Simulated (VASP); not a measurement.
Runs of VASP 6.6.1 on AlN. The structure is that of space group P-6m2 (No. 187), or close to it. The cells are those of the table. 

```csv
cell,gap on the mesh (eV)
"a = 2.931, b = 2.931, c = 28.000 Å, angles 90.0, 90.0, 120.0°, 2 atoms",3.33
"a = 3.183, b = 3.183, c = 28.000 Å, angles 90.0, 90.0, 120.0°, 2 atoms",2.73
"a = 3.132, b = 3.132, c = 28.000 Å, angles 90.0, 90.0, 120.0°, 2 atoms",2.89
"a = 2.982, b = 2.982, c = 28.000 Å, angles 90.0, 90.0, 120.0°, 2 atoms",(a)
"a = 3.032, b = 3.032, c = 28.000 Å, angles 90.0, 90.0, 120.0°, 2 atoms",(b)
```

Alike in all rows: task single point; level PBE; potentials or basis VASP PAW PBE potentials, release 64 (Al, N); no spin polarisation; k mesh 9 × 9 × 1; cutoff (eV) 520; smearing gaussian 0.02 eV.

Question: Fill in the values left out.

Answer: (a) 3.25; (b) 3.15.

A k mesh can miss the band edges.

Timing: 5 timed runs behind this (PBE single point; inputs of 2 atoms) needed 31 to 65 s of wall time each (median 45 s), on one MPI rank of Intel Xeon 8481C. Launch command: `mpirun -np 1 vasp_std > vasp.out`. The hosts were shared with other jobs, which can slow a run.
